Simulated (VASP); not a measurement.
# SiO2 (P4_2/mnm) in VASP: settings compared, part 2 of 2

VASP 6.6.1.

## Step 5: Single point, PBE+D3(BJ) (7.77 Å³/atom)

Input file INCAR:

```
ALGO = Normal ; EDIFF = 1E-6
ENCUT = 600 ; GGA = PE
GGA_COMPAT = False ; ISIF = 2
ISMEAR = 0 ; IVDW = 12
LASPH = True ; LCHARG = True
LELF = True ; LREAL = False
LVHAR = True ; LWAVE = False
NBANDS = 25 ; NELM = 120
PREC = Accurate ; SIGMA = 0.05
```

Input file KPOINTS:

```
k-points
0
Gamma
  6 6 8
```

Input file POSCAR:

```
SiO2
1.0
    4.1807414203      0.0000000000      0.0000000000
    0.0000000000      4.1807414203      0.0000000000
    0.0000000000      0.0000000000      2.6656918421
Si O
2 4
Direct
    0.0000000000      0.0000000000      0.0000000000
    0.5000000000      0.5000000000      0.5000000000
    0.3062564778      0.3062564778      0.0000000000
    0.1937435222      0.8062564778      0.5000000000
    0.6937435222      0.6937435222      0.0000000000
    0.8062564778      0.1937435222      0.5000000000
```

Run with:

```console
> cat potpaw_PBE.64/Si/POTCAR potpaw_PBE.64/O/POTCAR > POTCAR
> mpirun -np 1 vasp_std > vasp.out
```

Wall time 51 s (1 thread of Intel Xeon 8481C, shared host); peak memory 0.22 GiB.

It converged, with:

| Item | Value |
| --- | --- |
| Free energy | -47.7156 eV |
| Pressure | 5.5 GPa |
| Largest force | 0.155 eV/Å |
| Band gap on the k mesh | 5.61 eV |
| Dispersion energy per atom | -0.240 eV |

Forces on the atoms (eV/Å):
```
Si   0.000  0.000  0.000
Si   0.000  0.000  0.000
O   -0.110 -0.110  0.000
O    0.110 -0.110  0.000
O    0.110  0.110  0.000
O   -0.110  0.110  0.000
```

Stress tensor (GPa, compression positive):
```
4.81 0.00 0.00
0.00 4.81 0.00
0.00 0.00 6.88
```

Levels at points of the mesh, in eV from the valence-band top:
```csv
k point,band 14,band 15,band 16,band 17,band 18,band 19
"(0.00, 0.00, 0.00)",-0.88,-0.88,0.00,5.61,6.72,8.52
"(0.50, 0.00, 0.00)",-2.69,-1.07,-1.07,7.74,7.74,9.10
"(0.50, 0.50, 0.00)",-2.65,-2.28,-2.28,7.42,7.42,10.08
"(0.00, 0.00, 0.50)",-3.06,-2.68,-2.68,9.10,9.10,12.65
"(0.50, 0.00, 0.50)",-2.28,-1.76,-1.76,8.80,8.80,9.85
"(0.50, 0.50, 0.50)",-1.77,-1.55,-1.55,7.20,7.20,11.01
```

Caveat: three body term missing; the cell stands under pressure. A k mesh can miss the band edges.

## Step 6: Single point, PBE

Input file INCAR:

```
SYSTEM = SiO2
ALGO = Normal ; EDIFF = 1E-6
ENCUT = 600 ; GGA = PE
GGA_COMPAT = .FALSE. ; ISIF = 2
ISMEAR = 0 ; LASPH = .TRUE.
LCHARG = .TRUE. ; LELF = .TRUE.
LREAL = .FALSE. ; LVHAR = .TRUE.
LWAVE = .FALSE. ; NBANDS = 25
NELM = 120 ; PREC = Accurate
SIGMA = 0.05
```

Input file KPOINTS:

```
k-points
0
G
  6 6 8
  0 0 0
```

Input file POSCAR:

```
SiO2
1.0
    4.1757954345      0.0000000000      0.0000000000
    0.0000000000      4.1757954345      0.0000000000
    0.0000000000      0.0000000000      2.6733030260
Si O
2 4
Direct
    0.0000000000      0.0000000000      0.0000000000
    0.5000000000      0.5000000000      0.5000000000
    0.3054628389      0.3054628389      0.0000000000
    0.1945371611      0.8054628389      0.5000000000
    0.6945371611      0.6945371611      0.0000000000
    0.8054628389      0.1945371611      0.5000000000
```

Potentials or basis: VASP PAW PBE potentials, release 64 (Si, O).

Run with:

```console
> cat potpaw_PBE.64/Si/POTCAR potpaw_PBE.64/O/POTCAR > POTCAR
> mpirun -np 1 vasp_std > vasp.out
```

OUTCAR:

```text
SYSTEM = SiO2
   EDIFF = 1E-6
   ENCUT = 600
   GGA = PE
   ISIF = 2
   ISMEAR = 0
   LASPH = .TRUE.
   LREAL = .FALSE.
   NELM = 120
   PREC = Accurate

 ion  position               nearest neighbor table
   1  0.000  0.000  0.000-   4 1.76   6 1.76   4 1.76   6 1.76   5 1.80   3 1.80
   2  0.500  0.500  0.500-   3 1.76   5 1.76   3 1.76   5 1.76   4 1.80   6 1.80
   3  0.305  0.305  0.000-   2 1.76   2 1.76   1 1.80
   4  0.195  0.805  0.500-   1 1.76   1 1.76   2 1.80
   5  0.695  0.695  0.000-   2 1.76   2 1.76   1 1.80
   6  0.805  0.195  0.500-   1 1.76   1 1.76   2 1.80

  LATTYP: Found a simple tetragonal cell.
 ALAT       =     4.1757954345
 C/A-ratio  =     0.6401901309

  Lattice vectors:

 A1 = (   4.1757954345,   0.0000000000,   0.0000000000)
 A2 = (   0.0000000000,   4.1757954345,   0.0000000000)
 A3 = (   0.0000000000,   0.0000000000,   2.6733030260)

Analysis of symmetry for initial positions (statically):
=====================================================================
 Subroutine PRICEL returns:
[... 183 lines left out ...]

 val. band max:        8.2380673723   @ k =   0.0000   0.0000   0.0000
 cond. band min:      13.7919131672   @ k =   0.0000   0.0000   0.0000
 fundamental gap:      5.5538457949
 Fermi energy:         8.5484286909

 k-point     1 :       0.0000    0.0000    0.0000
  band No.  band energies     occupation
      1     -14.3316      2.00000
      2     -10.7084      2.00000
      3     -10.7084      2.00000
      4     -10.4355      2.00000
      5      -2.6826      2.00000
      6       1.7998      2.00000
[... 661 lines left out ...]
     24      21.1668      0.00000
     25      21.9791      0.00000

 [... further k-points ...]

------------------------ aborting loop because EDIFF is reached ----------------------------------------

  FORCE on cell =-STRESS in cart. coord.  units (eV):
  Direction    XX          YY          ZZ          XY          YZ          ZX
  --------------------------------------------------------------------------------------
  -------------------------------------------------------------------------------------
  Total        2.7921554      2.7921554      2.9647920      0.0000000      0.0000000      0.0000000
  in kB       95.9673616     95.9673616    101.9009390      0.0000000      0.0000000      0.0000000
  external PRESSURE =      97.9452207 kB  Pullay stress =       0.0000000 kB

 VOLUME and BASIS-vectors are now :
 -----------------------------------------------------------------------------
  energy-cutoff  :      600.00
  volume of cell :       46.62
      direct lattice vectors                 reciprocal lattice vectors
     4.175795435  0.000000000  0.000000000     0.239475332  0.000000000  0.000000000
     0.000000000  4.175795435  0.000000000     0.000000000  0.239475332  0.000000000
     0.000000000  0.000000000  2.673303026     0.000000000  0.000000000  0.374069079

 POSITION                                       TOTAL-FORCE (eV/Angst)
 -----------------------------------------------------------------------------------
      0.00000      0.00000      0.00000        -0.000000     -0.000000     -0.000000
      2.08790      2.08790      1.33665        -0.000000     -0.000000     -0.000000
      1.27555      1.27555      0.00000        -0.010586     -0.010586     -0.000000
      0.81235      3.36345      1.33665         0.010586     -0.010586     -0.000000
      2.90025      2.90025      0.00000         0.010586      0.010586      0.000000
      3.36345      0.81235      1.33665        -0.010586      0.010586      0.000000
 -----------------------------------------------------------------------------------
    total drift:                                0.000000      0.000000      0.000000

  FREE ENERGIE OF THE ION-ELECTRON SYSTEM (eV)
  ---------------------------------------------------
  free  energy   TOTEN  =       -46.2781999448 eV

  energy  without entropy=      -46.2781999448  energy(sigma->0) =      -46.27819994
```

stdout:

```text
POSCAR found type information on POSCAR SiO
 POSCAR found :  2 types and       6 ions
 scaLAPACK will be used
 LDA part: xc-table for (Slater+PW92), standard interpolation
 POSCAR, INCAR and KPOINTS ok, starting setup
 FFT: planning ... GRIDC
 FFT: planning ... GRID_SOFT
 FFT: planning ... GRID
 WAVECAR not read
 entering main loop
```

It took 43 s on 1 thread of Intel Xeon 8481C, shared host; peak memory 0.2 GiB.

What came out:

* Free energy: -46.2782 eV
* Pressure: 9.8 GPa
* Largest force: 0.015 eV/Å
* Band gap on the k mesh: 5.55 eV

Forces on the atoms (eV/Å):
```
Si   0.000  0.000  0.000
Si   0.000  0.000  0.000
O   -0.011 -0.011  0.000
O    0.011 -0.011  0.000
O    0.011  0.011  0.000
O   -0.011  0.011  0.000
```

Stress tensor (GPa, compression positive):
```
 9.60  0.00  0.00
 0.00  9.60  0.00
 0.00  0.00 10.19
```

Caveat: the cell stands under pressure. A k mesh can miss the band edges.

## Step 7: The runs side by side

| level | cell | gap on the mesh (eV) | pressure (GPa) | largest force (eV/Å) |
| --- | --- | --- | --- | --- |
| PBE+D3(BJ) | a = 4.175, b = 4.175, c = 2.673 Å, 6 atoms, atomic positions A | 5.56 | 4.9 | 0.01 |
| BLYP | a = 4.198, b = 4.198, c = 2.684 Å, 6 atoms, atomic positions B | 5.49 | 12.0 | 0.04 |
| PBE+D3(BJ) | a = 4.209, b = 4.209, c = 2.684 Å, 6 atoms, atomic positions C | 5.25 | -1.0 | 0.02 |
| PBE+D3(BJ) | a = 4.181, b = 4.181, c = 2.666 Å, 6 atoms, atomic positions C | 5.61 | 5.5 | 0.16 |
| PBE | a = 4.176, b = 4.176, c = 2.673 Å, 6 atoms, atomic positions A | 5.55 | 9.8 | 0.01 |

Alike in all rows: task single point; potentials or basis VASP PAW PBE potentials, release 64 (Si, O); no spin polarisation; k mesh 6 × 6 × 8; cutoff (eV) 600; smearing gaussian 0.05 eV.

Caveats: the cell stands under pressure (at least some runs); three body term missing (at least some runs); the PAW data sets were made with another functional, which shifts forces and pressure a little (at least some runs).

Total energies depend on the potentials used, so only differences within one code and one set of settings carry meaning.
